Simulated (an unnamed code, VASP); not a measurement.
Two plane-wave programs on TiO2

POSCAR

```
TiO2
1.0
    4.5940000000      0.0000000000      0.0000000000
    0.0000000000      4.5940000000      0.0000000000
    0.0000000000      0.0000000000      2.9590000000
Ti O
2 4
Direct
    0.0000000000      0.0000000000      0.0000000000
    0.5000000000      0.5000000000      0.5000000000
    0.3060000000      0.3060000000      0.0000000000
    0.1940000000      0.8060000000      0.5000000000
    0.6940000000      0.6940000000      0.0000000000
    0.8060000000      0.1940000000      0.5000000000
```

INCAR.step1

```
SYSTEM = TiO2
PREC     = Accurate       ! precision mode
ENCUT    = 600            ! plane-wave cutoff, eV
ISMEAR   = 0              ! smearing method
SIGMA    = 0.02           ! smearing width, eV
LREAL    = .False.        ! projectors in reciprocal space
LASPH    = .True.         ! aspherical terms in the spheres
NELM     = 150            ! most SCF steps
LMAXMIX  = 4              ! l up to which the mixer works
LDAU     = .True.         ! DFT+U
LDAUTYPE = 2            
LDAUL    = 2 -1           ! shell
LDAUU    = 4 0            ! U, eV
LDAUJ    = 0 0          
GGA      = PE             ! functional
ALGO     = Normal         ! electronic algorithm
EDIFF    = 1E-4           ! SCF threshold, eV
LWAVE    = .True.         ! write WAVECAR
LCHARG   = .False.        ! write CHGCAR
KPAR     = 4
```

File INCAR.step2:

```
SYSTEM = TiO2
PREC     = Accurate       ! precision mode
ENCUT    = 600            ! plane-wave cutoff, eV
EDIFF    = 1E-6           ! SCF threshold, eV
ISMEAR   = 0              ! smearing method
SIGMA    = 0.02           ! smearing width, eV
LREAL    = .False.        ! projectors in reciprocal space
LASPH    = .True.         ! aspherical terms in the spheres
NELM     = 150            ! most SCF steps
ALGO     = Normal         ! electronic algorithm
ISIF     = 3              ! what is computed and relaxed
LWAVE    = .False.        ! write WAVECAR
LCHARG   = .False.        ! write CHGCAR
LMAXMIX  = 4              ! l up to which the mixer works
LDAU     = .True.         ! DFT+U
LDAUTYPE = 2            
LDAUL    = 2 -1           ! shell
LDAUU    = 4 0            ! U, eV
LDAUJ    = 0 0          
LDAUPRINT= 1            
METAGGA  = R2SCAN         ! meta-GGA
LMIXTAU  = .True.       
IBRION   = 2              ! ionic algorithm
NSW      = 100            ! ionic steps
EDIFFG   = -0.005         ! ionic threshold
ISTART   = 1            
KPAR     = 4
```

File KPOINTS:

```
Automatic mesh
0
Gamma
  6 6 8
  0 0 0
```

Input for the unnamed code:

```yaml
crystal:
  lattice:
    - [4.594, 0.0, 0.0]
    - [0.0, 4.594, 0.0]
    - [0.0, 0.0, 2.959]
  atoms:
    - { symbol: Ti, position: [0.0, 0.0, 0.0] }
    - { symbol: Ti, position: [0.5, 0.5, 0.5] }
    - { symbol: O, position: [0.306, 0.306, 0.0] }
    - { symbol: O, position: [0.194, 0.806, 0.5] }
    - { symbol: O, position: [0.694, 0.694, 0.0] }
    - { symbol: O, position: [0.806, 0.194, 0.5] }
basis:
  ecutwfc: 500
kpoints:
  mp_grid: { grid: [6, 6, 8] }
hamiltonian:
  xc: r2scan
  hubbard: { sites: [{ species: Ti, l: d, u_eff: 4.0 }] }
scf:
  occupations: { method: gaussian, width: 0.02 }
output:
  forces: true
  stress: true
  eigenvalues: true
relax:
  adjacent_minimum: "off"
  f_tol: 0.005
  max_steps: 80
  cell: { stress_tol: 0.05 }
```

Alike in both runs: task relaxation of cell and atoms; functional r2SCAN; k mesh 6 × 6 × 8; occupations gaussian, width 0.02 eV; no spin polarisation; Hubbard terms Ti d U = 4.0 eV.

|  | VASP | unnamed code |
| --- | --- | --- |
| version | VASP 6.6.1 | unnamed code |
| potentials or method | VASP PAW PBE potentials, release 64 (Ti_sv, O) | scalar-relativistic, plane waves, PAW |
| plane-wave cutoff (eV) | 600 | 500 |
| valence electrons in the cell | 48 | 48 |

|  | VASP | unnamed code | unnamed code less VASP |
| --- | --- | --- | --- |
| gap on the k mesh at the Fermi level, each at its own relaxed structure (eV) | 2.71 | 2.70 | -0.013 |
| relaxed volume (Å³/atom) | 10.73 | 10.54 | -0.191 |
| relaxed length of the cell vector where the two differ most in proportion (Å) | 4.625 | 4.597 | -0.0281 |

VASP's potentials were made for PBE, not for r2SCAN. The programs project onto different local orbitals, so the same U acts differently, and such runs can settle in different states.

How long it took:

- unnamed code: 37 s of wall time on 2 threads of an AMD EPYC 7R43 (Zen 3), started by `dft run input.yaml --threads 2 --pin off --max-ram 5120MiB --backend cpu --events-out ev --progress --plain --runs-dir out`.

Each run was timed once on a shared host, so it is rough. The unnamed code's time covers its whole relaxation, of 6 steps. The unnamed code was a development build. These times show the scale of the cost.
